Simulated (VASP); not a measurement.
# MgPb2N2 (P-3m1) in VASP: further runs

Aim: see how the results for MgPb2N2 move with the level of theory and the settings. Levels: BLYP, PBE, RPBE. Tasks: single point.

All numbers are computed with VASP 6.6.1; they aren't measurements. Logs are shortened: lines on timing, memory, paths and dates and some standing lists are left out, and cuts for length are marked.

## 1. The cell of the first run

The structure is trigonal, space group P-3m1 (No. 164). Conventional cell: a = 3.392 Å, b = 3.392 Å, c = 9.235 Å, α = 90.00°, β = 90.00°, γ = 120.00°. Within 3.1 Å of Mg (site symmetry -3m) lie 6 N at 2.34 Å. Within 3.4 Å of Pb (site symmetry 3m) lie 3 N at 2.39 Å and 3 Mg at 3.29 Å and 6 Pb at 3.39 Å. N (site symmetry 3m) has 3 Mg at 2.34 Å and 3 Pb at 2.39 Å and 9 N at 3.22 to 3.39 Å within 3.4 Å.

## 2. Single point, BLYP

File INCAR:

```
  PREC = Accurate
  ENCUT = 600
  EDIFF = 1E-6
  ISMEAR = 0
  SIGMA = 0.1
  LREAL = False
  LASPH = True
  NELM = 120
  ALGO = Normal
  ISIF = 2
  LWAVE = False
  LCHARG = False
  GGA = B5
  ALDAX = 1.0
  AGGAX = 1.0
  AGGAC = 1.0
  ALDAC = 0.0
  NBANDS = 28
  GGA_COMPAT = False
```

File KPOINTS:

```
regular mesh
0
Gamma
  6 6 2
```

File POSCAR:

```
MgPb2N2
1.0
    3.3917442120      0.0000000000      0.0000000000
   -1.6958721060      2.9373366507      0.0000000000
    0.0000000000      0.0000000000      9.2349600287
Mg Pb N
1 2 2
Direct
    0.0000000000      0.0000000000      0.0000000000
    0.6666666667      0.3333333333      0.2865500000
    0.3333333333      0.6666666667      0.7134500000
    0.6666666667      0.3333333333      0.8618210000
    0.3333333333      0.6666666667      0.1381790000
```

Potentials or basis: VASP PAW PBE potentials, release 64 (Mg, Pb_d, N).

Started as:

```
$ cat potpaw_PBE.64/Mg/POTCAR potpaw_PBE.64/Pb_d/POTCAR potpaw_PBE.64/N/POTCAR > POTCAR
$ mpirun -np 1 vasp_std > vasp.out
```

OUTCAR:

```text
PREC = Accurate
   ENCUT = 600
   EDIFF = 1E-6
   ISMEAR = 0
   LREAL = False
   LASPH = True
   NELM = 120
   ISIF = 2
   GGA = B5

 ion  position               nearest neighbor table
   1  0.000  0.000  0.000-   4 2.34   5 2.34   5 2.34   4 2.34   4 2.34   5 2.34   2 3.29   3 3.29
                             3 3.29   2 3.29   3 3.29   2 3.29
   2  0.667  0.333  0.287-   5 2.39   5 2.39   5 2.39   1 3.29   1 3.29   1 3.29
   3  0.333  0.667  0.713-   4 2.39   4 2.39   4 2.39   1 3.29   1 3.29   1 3.29
   4  0.667  0.333  0.862-   1 2.34   1 2.34   1 2.34   3 2.39   3 2.39   3 2.39
   5  0.333  0.667  0.138-   1 2.34   1 2.34   1 2.34   2 2.39   2 2.39   2 2.39

  LATTYP: Found a hexagonal cell.
 ALAT       =     3.3917442120
 C/A-ratio  =     2.7227760855

  Lattice vectors:

 A1 = (   3.3917442120,   0.0000000000,   0.0000000000)
 A2 = (  -1.6958721060,   2.9373366507,   0.0000000000)
 A3 = (   0.0000000000,   0.0000000000,   9.2349600287)

Analysis of symmetry for initial positions (statically):
=====================================================================
 Subroutine PRICEL returns:
 Original cell was already a primitive cell.

 Routine SETGRP: Setting up the symmetry group for a
 hexagonal supercell.

 Subroutine GETGRP returns: Found 12 space group operations
 (whereof 12 operations were pure point group operations)
 out of a pool of 24 trial point group operations.

The static configuration has the point symmetry D_3d.

Analysis of symmetry for dynamics (positions and initial velocities):
=====================================================================
 Subroutine PRICEL returns:
 Original cell was already a primitive cell.

 Routine SETGRP: Setting up the symmetry group for a
 hexagonal supercell.

 Subroutine GETGRP returns: Found 12 space group operations
 (whereof 12 operations were pure point group operations)
 out of a pool of 24 trial point group operations.

The dynamic configuration has the point symmetry D_3d.

 Subroutine INISYM returns: Found 12 space group operations
 (whereof 12 operations are pure point group operations),
 and found     1 'primitive' translations

----------------------------------------------------------------------------------------

                                     Primitive cell

  volume of cell :      92.0051

  direct lattice vectors                    reciprocal lattice vectors
     3.391744212  0.000000000  0.000000000     0.294833554  0.170222232  0.000000000
    -1.695872106  2.937336651  0.000000000     0.000000000  0.340444463  0.000000000
     0.000000000  0.000000000  9.234960029     0.000000000  0.000000000  0.108284172

  length of vectors
     3.391744212  3.391744212  9.234960029     0.340444463  0.340444463  0.108284172

  position of ions in fractional coordinates (direct lattice)
     0.000000000  0.000000000  0.000000000
     0.666666667  0.333333333  0.286550000
     0.333333333  0.666666667  0.713450000
     0.666666667  0.333333333  0.861821000
     0.333333333  0.666666667  0.138179000

  ion indices of the primitive-cell ions
   primitive index   ion index
                 1           1
                 2           2
                 3           3
                 4           4
                 5           5

----------------------------------------------------------------------------------------

 KPOINTS: regular mesh

Automatic generation of k-mesh.
 Grid dimensions read from file:
 generate k-points for:    6    6    2

 Generating k-lattice:

  Cartesian coordinates                     Fractional coordinates (reciprocal lattice)
     0.049138926  0.028370372  0.000000000     0.166666667  0.000000000  0.000000000
     0.000000000  0.056740744  0.000000000     0.000000000  0.166666667  0.000000000
     0.000000000  0.000000000  0.054142086     0.000000000  0.000000000  0.500000000

  Length of vectors
     0.056740744  0.056740744  0.054142086

  Shift w.r.t. Gamma in fractional coordinates (k-lattice)
     0.000000000  0.000000000  0.000000000

 Subroutine IBZKPT returns following result:
 ===========================================

 Found     14 irreducible k-points:

 Following reciprocal coordinates:
            Coordinates               Weight
  0.000000  0.000000  0.000000      1.000000
  0.166667  0.000000  0.000000      6.000000
  0.333333 -0.000000  0.000000      6.000000
  0.500000 -0.000000  0.000000      3.000000
  0.166667  0.166667  0.000000      6.000000
  0.333333  0.166667  0.000000     12.000000
  0.333333  0.333333  0.000000      2.000000
  0.000000  0.000000  0.500000      1.000000
  0.166667  0.000000  0.500000      6.000000
  0.333333 -0.000000  0.500000      6.000000
  0.500000 -0.000000  0.500000      3.000000
  0.166667  0.166667  0.500000      6.000000
  0.333333  0.166667  0.500000     12.000000
  0.333333  0.333333  0.500000      2.000000
   k-points           NKPTS =     14   k-points in BZ     NKDIM =     14   number of bands    NBANDS=     28
   number of dos      NEDOS =    301   number of ions     NIONS =      5
   total plane-waves  NPLWV =  62720
   dimension x,y,z NGX =    28 NGY =   28 NGZ =   80
   dimension x,y,z NGXF=    56 NGYF=   56 NGZF=  160
   ions per type =               1   2   2
   NGX,Y,Z   is equivalent  to a cutoff of  13.72, 13.72, 14.40 a.u.
   NGXF,Y,Z  is equivalent  to a cutoff of  27.45, 27.45, 28.80 a.u.
 SYSTEM =  unknown system
   PREC   = accura    normal or accurate (medium, high low for compatibility)
   ISTART =      0    job   : 0-new  1-cont  2-samecut
   ICHARG =      2    charge: 1-file 2-atom 10-const
   ISPIN  =      1    spin polarized calculation?
   LNONCOLLINEAR =      F non collinear calculations
   LSORBIT =      F    spin-orbit coupling
   LASPH  =      T    aspherical Exc in radial PAW
   ENCUT  =  600.0 eV  44.10 Ry    6.64 a.u.   6.77  6.77 18.44*2*pi/ulx,y,z
   NELM   =    120;   NELMIN=  2; NELMDL= -5     # of ELM steps
   EDIFF  = 0.1E-05   stopping-criterion for ELM
   LREAL  =      F    real-space projection
   EDIFFG = 0.1E-04   stopping-criterion for IOM
   NSW    =      0    number of steps for IOM
   IBRION =     -1    ionic relax: 0-MD 1-quasi-New 2-CG
   NFREE  =      0    steps in history (QN), initial steepest desc. (CG)
   ISIF   =      2    stress and relaxation
   ISYM   =      2    0-nonsym 1-usesym 2-fastsym
   POTIM  = 0.5000    time-step for ionic-motion
   TEBEG  =    0.0;   TEEND  =   0.0 temperature during run
   PSTRESS=    0.0 pullay stress
   NELECT =      40.0000    total number of electrons
   NUPDOWN=      -1.0000    fix difference up-down
   EMIN   =  10.00;   EMAX   =-10.00  energy-range for DOS
   EFERMI =   0.00;   METHOD = LEGACY
   ISMEAR =     0;   SIGMA  =   0.10  broadening in eV -4-tet -1-fermi 0-gaus
   EFERMI_NEDOS =   21; number of points for ismear=-14 and -15
   IALGO  =     38    algorithm
   IMIX   =      4    mixing-type and parameters
     AMIX     =   0.40;   BMIX     =  1.00
     AMIX_MAG =   1.60;   BMIX_MAG =  1.00
  volume/ion in A,a.u.               =      18.40       124.18
  Fermi-wavevector in a.u.,A,eV,Ry     =   1.240198  2.343634 20.926986  1.538090
  Thomas-Fermi vector in A             =   2.374649
   LORBIT       =      0    0 simple, 1 ext, 2 COOP (PROOUT), +10 PAW based schemes
   GGA     = B5    functional components
   LHFCALC =     F    Hartree Fock is set to
   AEXX    =    0.0000 exact exchange contribution
   IVDW    =     0    specifies the selected vdW correction
   LEPSILON=     F    determine dielectric tensor
   LRPA    =     F    only Hartree local field effects (RPA)
 non-spin polarized calculation
 Gauss-broadening in eV      SIGMA  =   0.10
  energy-cutoff  :      600.00
  volume of cell :       92.01
 maximum number of plane-waves:      3086
 NGX is ok and might be reduce to    28

 number of electron      40.0000002 magnetization

 Free energy of the ion-electron system (eV)
  ---------------------------------------------------
  ext. energy  EPLUGINS =         0.00000000
  ---------------------------------------------------
  free energy    TOTEN  =       -22.42611805 eV

  energy without entropy =      -22.42611805  energy(sigma->0) =      -22.42611805

 E-fermi :   6.5320     XC(G=0):  -9.5331

 val. band max:        6.1544848344   @ k =   0.0000   0.0000   0.0000
 cond. band min:       6.9183195758   @ k =   0.0000   0.0000   0.0000
 fundamental gap:      0.7638347414
 Fermi energy:         6.5320349921

 k-point     1 :       0.0000    0.0000    0.0000
  band No.  band energies     occupation
      1     -10.4456      2.00000
      2     -10.4456      2.00000
      3     -10.4448      2.00000
      4     -10.4448      2.00000
      5     -10.4125      2.00000
      6     -10.4064      2.00000
[... 20 lines left out ...]
     27      13.9372      0.00000
     28      15.9704      0.00000

 k-point     2 :       0.1667    0.0000    0.0000
  band No.  band energies     occupation
      1     -10.5216      2.00000
      2     -10.5172      2.00000
      3     -10.3617      2.00000
      4     -10.3610      2.00000
      5     -10.3394      2.00000
      6     -10.3304      2.00000
[... 20 lines left out ...]
     27      13.9601      0.00000
     28      15.8113      0.00000

 k-point     3 :       0.3333   -0.0000    0.0000
  band No.  band energies     occupation
      1     -10.6844      2.00000
      2     -10.6766      2.00000
      3     -10.4049      2.00000
      4     -10.3967      2.00000
      5     -10.2130      2.00000
      6     -10.2082      2.00000
[... 20 lines left out ...]
     27      13.8266      0.00000
     28      14.2399      0.00000

 k-point     4 :       0.5000   -0.0000    0.0000
  band No.  band energies     occupation
      1     -10.7613      2.00000
      2     -10.7595      2.00000
      3     -10.4538      2.00000
      4     -10.4446      2.00000
      5     -10.2209      2.00000
      6     -10.2120      2.00000
[... 20 lines left out ...]
     27      12.9012      0.00000
     28      14.6373      0.00000

 k-point     5 :       0.1667    0.1667    0.0000
  band No.  band energies     occupation
      1     -10.5991      2.00000
      2     -10.5891      2.00000
      3     -10.3617      2.00000
      4     -10.3563      2.00000
      5     -10.3231      2.00000
      6     -10.3216      2.00000
[... 20 lines left out ...]
     27      14.4428      0.00000
     28      14.7844      0.00000

 k-point     6 :       0.3333    0.1667    0.0000
  band No.  band energies     occupation
      1     -10.6878      2.00000
      2     -10.6825      2.00000
      3     -10.4005      2.00000
      4     -10.3938      2.00000
      5     -10.2620      2.00000
      6     -10.2520      2.00000
[... 153 lines left out ...]
      5     -10.2202      2.00000
      6     -10.2127      2.00000
[... 20 lines left out ...]
     27      12.8468      0.00000
     28      14.6420      0.00000

 k-point    12 :       0.1667    0.1667    0.5000
  band No.  band energies     occupation
      1     -10.5975      2.00000
      2     -10.5908      2.00000
      3     -10.3608      2.00000
      4     -10.3584      2.00000
      5     -10.3274      2.00000
      6     -10.3168      2.00000
[... 20 lines left out ...]
     27      13.9321      0.00000
     28      14.4126      0.00000

 k-point    13 :       0.3333    0.1667    0.5000
  band No.  band energies     occupation
      1     -10.6879      2.00000
      2     -10.6825      2.00000
      3     -10.4008      2.00000
      4     -10.3939      2.00000
      5     -10.2612      2.00000
      6     -10.2527      2.00000
[... 20 lines left out ...]
     27      13.4261      0.00000
     28      14.4671      0.00000

 k-point    14 :       0.3333    0.3333    0.5000
  band No.  band energies     occupation
      1     -10.6471      2.00000
      2     -10.6471      2.00000
      3     -10.3189      2.00000
      4     -10.3092      2.00000
      5     -10.2841      2.00000
      6     -10.2819      2.00000
[... 20 lines left out ...]
     27      14.0802      0.00000
     28      14.0975      0.00000

------------------------ aborting loop because EDIFF is reached ----------------------------------------

  FORCE on cell =-STRESS in cart. coord.  units (eV):
  Direction    XX          YY          ZZ          XY          YZ          ZX
  --------------------------------------------------------------------------------------
  -------------------------------------------------------------------------------------
  Total        2.1623220      2.1623220      1.7916708      0.0000000     -0.0000000     -0.0000000
  in kB       37.6546924     37.6546924     31.2001705      0.0000000     -0.0000000     -0.0000000
  external PRESSURE =      35.5031851 kB  Pullay stress =       0.0000000 kB

 VOLUME and BASIS-vectors are now :
 -----------------------------------------------------------------------------
  energy-cutoff  :      600.00
  volume of cell :       92.01
      direct lattice vectors                 reciprocal lattice vectors
     3.391744212  0.000000000  0.000000000     0.294833554  0.170222232  0.000000000
    -1.695872106  2.937336651  0.000000000     0.000000000  0.340444463  0.000000000
     0.000000000  0.000000000  9.234960029     0.000000000  0.000000000  0.108284172

 POSITION                                       TOTAL-FORCE (eV/Angst)
 -----------------------------------------------------------------------------------
      0.00000      0.00000      0.00000        -0.000000      0.000000      0.000000
      1.69587      0.97911      2.64628        -0.000000     -0.000000      0.223529
     -0.00000      1.95822      6.58868         0.000000      0.000000     -0.223529
      1.69587      0.97911      7.95888        -0.000000      0.000000      0.147311
     -0.00000      1.95822      1.27608         0.000000      0.000000     -0.147311
 -----------------------------------------------------------------------------------
    total drift:                                0.000000     -0.000000     -0.000000

  FREE ENERGIE OF THE ION-ELECTRON SYSTEM (eV)
  ---------------------------------------------------
  free  energy   TOTEN  =       -22.4261180548 eV

  energy  without entropy=      -22.4261180538  energy(sigma->0) =      -22.42611805
```

It took 2.2 min on 1 thread of Intel Xeon (Emerald Rapids), shared host; peak memory 0.25 GiB.

What came out:

```yaml
Free_energy: -22.4261 eV
Pressure: 3.6 GPa
Largest_force: 0.224 eV/Å
Band_gap_on_the_k_mesh: 0.76 eV
```

Forces in eV/Å, atoms in the order of the input:
```
Mg   0.000  0.000  0.000
Pb   0.000  0.000  0.224
Pb   0.000  0.000 -0.224
N    0.000  0.000  0.147
N    0.000  0.000 -0.147
```

Caveat: the cell stands under pressure; the PAW data sets were made with another functional, which shifts forces and pressure a little; spin-orbit coupling is left out, which moves the levels of the heavy elements. A k mesh can miss the band edges.

## 3. Single point, PBE

File INCAR:

```
SYSTEM = MgPb2N2
ALGO = Normal ; EDIFF = 1E-6
ENCUT = 600 ; GGA = PE
GGA_COMPAT = .False. ; ISIF = 2
ISMEAR = 0 ; LASPH = .True.
LCHARG = .False. ; LREAL = .False.
LWAVE = .False. ; NBANDS = 28
NELECT = 38.0 ; NELM = 120
PREC = Accurate ; SIGMA = 0.1
```

File KPOINTS:

```
k-points
0
Gamma
  6 6 2
  0 0 0
```

POSCAR is that of step 2.

Potentials or basis: VASP PAW PBE potentials, release 64 (Mg, Pb_d, N).

Started as:

```
$ cat potpaw_PBE.64/Mg/POTCAR potpaw_PBE.64/Pb_d/POTCAR potpaw_PBE.64/N/POTCAR > POTCAR
$ mpirun -np 1 vasp_std > vasp.out
```

Run time: 74 s. Hardware: 1 thread of Intel Xeon (Emerald Rapids), shared host; peak memory 0.25 GiB.

The run converged. Its results:

```
Free energy   : -34.6463 eV
Largest force : 0.445 eV/Å
```

Forces in eV/Å, atoms in the order of the input:
```
Mg   0.000  0.000  0.000
Pb   0.000  0.000 -0.445
Pb   0.000  0.000  0.445
N    0.000  0.000 -0.341
N    0.000  0.000  0.341
```

Levels at points of the mesh, in eV from the Fermi level:
```csv
k point,band 17,band 18,band 19,band 20,band 21,band 22
"(0.00, 0.00, 0.00)",-0.17,0.12,0.12,0.78,2.37,4.35
"(0.50, 0.00, 0.00)",-1.08,-1.07,-0.67,-0.11,2.47,2.91
"(0.00, 0.00, 0.50)",-0.17,0.03,0.12,0.12,3.08,4.09
"(0.50, 0.00, 0.50)",-1.16,-1.07,-0.68,-0.04,2.17,3.37
```

Caveat: the cell carries a net charge on a neutralising background, which shifts energy and pressure; the cell is charged against a uniform background, so pressure and absolute levels hang on convention; spin-orbit coupling is left out, which moves the levels of the heavy elements.

## 4. Single point, PBE

File INCAR:

```
SYSTEM = MgPb2N2
ALGO = Normal
EDIFF = 1E-6
ENCUT = 600
GGA = PE
GGA_COMPAT = .False.
ISIF = 2
ISMEAR = 1
LASPH = .True.
LCHARG = .False.
LREAL = .False.
LWAVE = .False.
NBANDS = 28
NELM = 120
PREC = Accurate
SIGMA = 0.22
```

KPOINTS is that of step 3.

POSCAR is that of step 3.

Started as:

```
$ cat potpaw_PBE.64/Mg/POTCAR potpaw_PBE.64/Pb_d/POTCAR potpaw_PBE.64/N/POTCAR > POTCAR
$ mpirun -np 1 vasp_std > vasp.out
```

Run time: 67 s. Hardware: 1 thread of Intel Xeon 8481C, shared host; peak memory 0.26 GiB.

It converged, with:

```
Free energy            : -25.0273 eV
Pressure               : -0.3 GPa
Largest force          : 0.034 eV/Å
Band gap on the k mesh : 0.61 eV
```

Forces in eV/Å, atoms in the order of the input:
```
Mg   0.000  0.000  0.000
Pb   0.000  0.000 -0.034
Pb   0.000  0.000  0.034
N    0.000  0.000 -0.022
N    0.000  0.000  0.022
```

Stress tensor (GPa, compression positive):
```
-0.32  0.00  0.00
 0.00 -0.32  0.00
 0.00  0.00 -0.22
```

Levels at points of the mesh, in eV from the valence-band top:
| k point | band 17 | band 18 | band 19 | band 20 | band 21 | band 22 | band 23 | band 24 |
| --- | --- | --- | --- | --- | --- | --- | --- | --- |
| (0.00, 0.00, 0.00) | -0.96 | -0.64 | -0.64 | 0.00 | 0.61 | 2.76 | 7.10 | 7.74 |
| (0.50, 0.00, 0.00) | -2.43 | -2.02 | -1.56 | -1.25 | 0.93 | 1.50 | 4.00 | 4.85 |
| (0.00, 0.00, 0.50) | -0.96 | -0.96 | -0.64 | -0.64 | 1.69 | 2.52 | 7.03 | 7.60 |
| (0.50, 0.00, 0.50) | -2.42 | -2.01 | -1.58 | -1.32 | 0.67 | 2.09 | 3.40 | 5.74 |

Caveat: spin-orbit coupling is left out, which moves the levels of the heavy elements. A k mesh can miss the band edges.

(Continued in part 2 of 2.)
